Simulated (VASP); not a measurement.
# Li4Cl (I4/mmm) in VASP: single point with PBE

Aim: the single point of Li4Cl with PBE.

Program: VASP 6.6.1. These are calculated values, not measurements. Logs are shortened: lines on timing, memory, paths and dates and some standing lists are left out, and cuts for length are marked.

### 1 The cell of the first run

It takes space group I4/mmm (No. 139, tetragonal). The conventional cell has a = 3.499 Å, b = 3.499 Å, c = 16.609 Å, α = 90.00°, β = 90.00°, γ = 90.00°. Within 3.3 Å of Li (site symmetry -4m2) lie 8 Li at 2.47 to 3.18 Å. Within 3.8 Å of Li (site symmetry 4mm) lie 4 Cl at 2.89 Å and 9 Li at 2.99 to 3.50 Å. Within 3.8 Å of Cl (site symmetry 4/mmm) lie 8 Li at 2.89 Å and 4 Cl at 3.50 Å.

The cell was generated, and may not be a known phase.

### 2 Single point, PBE

File INCAR:

```
  PREC = Accurate
  ENCUT = 520
  EDIFF = 1E-6
  ISMEAR = 0
  SIGMA = 0.1
  LREAL = F
  LASPH = T
  NELM = 60
  ALGO = Normal
  ISIF = 2
  LWAVE = F
  LCHARG = F
  GGA = PE
  NBANDS = 18
```

File KPOINTS:

```
Automatic mesh
0
Gamma
  6 6 6
```

File POSCAR:

```
Li4Cl
1.0
   -1.7496181680      1.7496181680      8.3043740036
    1.7496181680     -1.7496181680      8.3043740036
    1.7496181680      1.7496181680     -8.3043740036
Li Cl
4 1
Direct
    0.7500000000      0.2500000000      0.5000000000
    0.2500000000      0.7500000000      0.5000000000
    0.4099809516      0.4099809516      0.0000000000
    0.5900190484      0.5900190484      0.0000000000
    0.0000000000      0.0000000000      0.0000000000
```

Potentials or basis: VASP PAW PBE potentials, release 64 (Li_sv, Cl).

Started as:

```sh
$ cat potpaw_PBE.64/Li_sv/POTCAR potpaw_PBE.64/Cl/POTCAR > POTCAR
$ mpirun -np 1 vasp_std > vasp.out
```

OUTCAR:

```text
PREC = Accurate
   ENCUT = 520
   EDIFF = 1E-6
   ISMEAR = 0
   LREAL = F
   LASPH = T
   NELM = 60
   ISIF = 2
   GGA = PE

 ion  position               nearest neighbor table
   1  0.750  0.250  0.500-   2 2.47   2 2.47   2 2.47   2 2.47
   2  0.250  0.750  0.500-   1 2.47   1 2.47   1 2.47   1 2.47
   3  0.410  0.410  0.000-
   4  0.590  0.590  0.000-
   5  0.000  0.000  0.000-

  LATTYP: Found a body centered tetragonal cell.
 ALAT       =     3.4992363360
 C/A-ratio  =     4.7463921874

  Lattice vectors:

 A1 = (  -1.7496181680,   1.7496181680,   8.3043740036)
 A2 = (   1.7496181680,  -1.7496181680,   8.3043740036)
 A3 = (   1.7496181680,   1.7496181680,  -8.3043740036)

Analysis of symmetry for initial positions (statically):
=====================================================================
 Subroutine PRICEL returns:
 Original cell was already a primitive cell.

 Routine SETGRP: Setting up the symmetry group for a
 body centered tetragonal supercell.

 Subroutine GETGRP returns: Found 16 space group operations
 (whereof 16 operations were pure point group operations)
 out of a pool of 16 trial point group operations.

The static configuration has the point symmetry D_4h.

Analysis of symmetry for dynamics (positions and initial velocities):
=====================================================================
 Subroutine PRICEL returns:
 Original cell was already a primitive cell.

 Routine SETGRP: Setting up the symmetry group for a
 body centered tetragonal supercell.

 Subroutine GETGRP returns: Found 16 space group operations
 (whereof 16 operations were pure point group operations)
 out of a pool of 16 trial point group operations.

The dynamic configuration has the point symmetry D_4h.

 Subroutine INISYM returns: Found 16 space group operations
 (whereof 16 operations are pure point group operations),
 and found     1 'primitive' translations

----------------------------------------------------------------------------------------

                                     Primitive cell

  volume of cell :     101.6842

  direct lattice vectors                    reciprocal lattice vectors
    -1.749618168  1.749618168  8.304374004     0.000000000  0.285776639  0.060209234
     1.749618168 -1.749618168  8.304374004     0.285776639  0.000000000  0.060209234
[... 92 lines left out ...]
   LREAL  =      F    real-space projection
   EDIFFG = 0.1E-04   stopping-criterion for IOM
   NSW    =      0    number of steps for IOM
   IBRION =     -1    ionic relax: 0-MD 1-quasi-New 2-CG
   NFREE  =      0    steps in history (QN), initial steepest desc. (CG)
   ISIF   =      2    stress and relaxation
   ISYM   =      2    0-nonsym 1-usesym 2-fastsym
   POTIM  = 0.5000    time-step for ionic-motion
   TEBEG  =    0.0;   TEEND  =   0.0 temperature during run
   PSTRESS=    0.0 pullay stress
   NELECT =      19.0000    total number of electrons
   NUPDOWN=      -1.0000    fix difference up-down
   EMIN   =  10.00;   EMAX   =-10.00  energy-range for DOS
   EFERMI =   0.00;   METHOD = LEGACY
   ISMEAR =     0;   SIGMA  =   0.10  broadening in eV -4-tet -1-fermi 0-gaus
   EFERMI_NEDOS =   21; number of points for ismear=-14 and -15
   IALGO  =     38    algorithm
   IMIX   =      4    mixing-type and parameters
     AMIX     =   0.40;   BMIX     =  1.00
     AMIX_MAG =   1.60;   BMIX_MAG =  1.00
  volume/ion in A,a.u.               =      20.34       137.24
  Fermi-wavevector in a.u.,A,eV,Ry     =   0.935926  1.768644 11.918127  0.875958
  Thomas-Fermi vector in A             =   2.062883
   LORBIT       =      0    0 simple, 1 ext, 2 COOP (PROOUT), +10 PAW based schemes
   GGA     = PE    functional components
   LHFCALC =     F    Hartree Fock is set to
   AEXX    =    0.0000 exact exchange contribution
   IVDW    =     0    specifies the selected vdW correction
   LEPSILON=     F    determine dielectric tensor
   LRPA    =     F    only Hartree local field effects (RPA)
 non-spin polarized calculation
 Gauss-broadening in eV      SIGMA  =   0.10
  energy-cutoff  :      520.00
  volume of cell :      101.68
 maximum number of plane-waves:      2775
   NGX = 33   NGY = 33   NGZ = 33

 number of electron      18.9999990 magnetization

 Free energy of the ion-electron system (eV)
  ---------------------------------------------------
  ext. energy  EPLUGINS =         0.00000000
  ---------------------------------------------------
  free energy    TOTEN  =       -11.72796635 eV

  energy without entropy =      -11.70991538  energy(sigma->0) =      -11.71894087

 E-fermi :   1.8341     XC(G=0):  -7.3938

 val. band max:        1.8233631632   @ k =   0.3333   0.0000  -0.0000
 cond. band min:       1.8477254919   @ k =   0.5000   0.3333   0.0000
 fundamental gap:      0.0243623287
 Fermi energy:         1.8341277703

 k-point     1 :       0.0000    0.0000    0.0000
  band No.  band energies     occupation
      1     -46.0467      2.00000
      2     -46.0429      2.00000
      3     -44.5796      2.00000
      4     -44.4711      2.00000
      5     -15.0536      2.00000
      6      -3.6774      2.00000
[... 481 lines left out ...]
      5     -14.9802      2.00000
      6      -3.5857      2.00000
[... 10 lines left out ...]
     17       8.7250      0.00000
     18       9.4479      0.00000

 [... further k-points ...]

------------------------ aborting loop because EDIFF is reached ----------------------------------------

  FORCE on cell =-STRESS in cart. coord.  units (eV):
  Direction    XX          YY          ZZ          XY          YZ          ZX
  --------------------------------------------------------------------------------------
  -------------------------------------------------------------------------------------
  Total       -0.0155369     -0.0155369      0.0099261      0.0000000     -0.0000000      0.0000000
  in kB       -0.2448062     -0.2448062      0.1564000      0.0000000     -0.0000000      0.0000000
  external PRESSURE =      -0.1110708 kB  Pullay stress =       0.0000000 kB

 VOLUME and BASIS-vectors are now :
 -----------------------------------------------------------------------------
  energy-cutoff  :      520.00
  volume of cell :      101.68
      direct lattice vectors                 reciprocal lattice vectors
    -1.749618168  1.749618168  8.304374004     0.000000000  0.285776639  0.060209234
     1.749618168 -1.749618168  8.304374004     0.285776639  0.000000000  0.060209234
     1.749618168  1.749618168 -8.304374004     0.285776639  0.285776639  0.000000000

 POSITION                                       TOTAL-FORCE (eV/Angst)
 -----------------------------------------------------------------------------------
     -0.00000      1.74962      4.15219        -0.000000     -0.000000      0.000000
      1.74962     -0.00000      4.15219        -0.000000     -0.000000      0.000000
      0.00000      0.00000      6.80927         0.000000      0.000000      0.007488
      0.00000      0.00000      9.79948         0.000000      0.000000     -0.007488
      0.00000      0.00000      0.00000        -0.000000     -0.000000      0.000000
 -----------------------------------------------------------------------------------
    total drift:                               -0.000000     -0.000000      0.000000

  FREE ENERGIE OF THE ION-ELECTRON SYSTEM (eV)
  ---------------------------------------------------
  free  energy   TOTEN  =       -11.7279663532 eV

  energy  without entropy=      -11.7099153840  energy(sigma->0) =      -11.71894087
```

OSZICAR:

```text
N       E                     dE             d eps       ncg     rms          rms(c)
DAV:   1     0.972863725662E+02    0.97286E+02   -0.76828E+03  1080   0.987E+02
DAV:   2     0.746563126650E+01   -0.89821E+02   -0.83991E+02  1342   0.239E+02
DAV:   3    -0.105595869939E+02   -0.18025E+02   -0.17813E+02  2098   0.616E+01
DAV:   4    -0.121275938685E+02   -0.15680E+01   -0.15662E+01  1600   0.247E+01
DAV:   5    -0.122108840766E+02   -0.83290E-01   -0.83280E-01  1800   0.432E+00    0.309E+00
DAV:   6    -0.118765753637E+02    0.33431E+00   -0.32849E-01  1340   0.207E+00    0.199E+00
DAV:   7    -0.117311269021E+02    0.14545E+00   -0.51997E-01  1422   0.216E+00    0.904E-01
DAV:   8    -0.117297322898E+02    0.13946E-02   -0.35971E-02  1466   0.100E+00    0.494E-01
DAV:   9    -0.117280976221E+02    0.16347E-02   -0.86322E-03  1498   0.465E-01    0.119E-01
DAV:  10    -0.117279946547E+02    0.10297E-03   -0.11380E-03  1514   0.154E-01    0.294E-02
DAV:  11    -0.117279625804E+02    0.32074E-04   -0.18984E-04  1474   0.728E-02    0.202E-02
DAV:  12    -0.117279657584E+02   -0.31780E-05   -0.15473E-05  1676   0.201E-02    0.427E-03
DAV:  13    -0.117279663532E+02   -0.59477E-06   -0.23763E-06  1352   0.848E-03
   1 F= -.11727966E+02 E0= -.11718941E+02  d E =-.180510E-01
```

stdout:

```text
POSCAR found type information on POSCAR LiCl
 POSCAR found :  2 types and       5 ions
 scaLAPACK will be used
 LDA part: xc-table for (Slater+PW92), standard interpolation
 POSCAR, INCAR and KPOINTS ok, starting setup
 FFT: planning ... GRIDC
 FFT: planning ... GRID_SOFT
 FFT: planning ... GRID
 WAVECAR not read
 entering main loop
```

Wall time 3.3 min (1 thread of Intel Xeon (Emerald Rapids), shared host); peak memory 0.57 GiB.

Results:

```
Free energy            : -11.7280 eV
Largest force          : 0.007 eV/Å
Band gap on the k mesh : zero (an odd number of electrons rules out a gap without spin polarisation)
```

Forces on the atoms (eV/Å):
```
Li   0.000  0.000  0.000
Li   0.000  0.000  0.000
Li   0.000  0.000  0.007
Li   0.000  0.000 -0.007
Cl   0.000  0.000  0.000
```

Caveat: the cutoff is under 1.25 times the usual one of these potentials, so pressure, stress and relaxed cells hold a basis-set (Pulay) error.

The gap in the log of VASP goes by the Fermi energy; the results here count the filled bands.